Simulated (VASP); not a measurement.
Mn, 1 atom in the cell. Symmetry: Im-3m, No. 229, cubic system. The conventional cell has a = 2.842 Å, b = 2.842 Å, c = 2.842 Å, α = 90.00°, β = 90.00°, γ = 90.00°. Within 3.2 Å of Mn (site symmetry m-3m) lie 14 Mn at 2.46 to 2.84 Å.  This cell differs from its parent crystal: volume scaled by 1.05.

* Program: VASP 6.6.1
* Task: single point
* Functional: PBE
* Potentials or basis: VASP PAW PBE potentials, release 64 (Mn_pv)
* Cutoff: 520 eV
* k mesh: 20 × 20 × 20
* Occupations: fermi-dirac, width 0.03 eV
* Spin: collinear spin, ferromagnetic start
* Starting moments: [4.0] μB
* Dipole correction: no
* Further INCAR settings: ALGO = Normal; EDIFF = 1e-06; NBANDS = 16

Potentials or basis: VASP PAW PBE potentials, release 64 (Mn_pv).

The run is started by

```console
$ cat potpaw_PBE.64/Mn_pv/POTCAR > POTCAR
$ mpirun -np 1 vasp_std > vasp.out
```

Hardware: 1 thread of Intel(R) Xeon(R) 6975P-C (Granite Rapids) (shared host).

Problem. How long does it take, and how much memory?

Solution. Wall time 34 s on 1 thread of Intel(R) Xeon(R) 6975P-C (Granite Rapids), on a shared host, peak memory 0.18 GiB. Counts: scf iterations 15, k points 256.
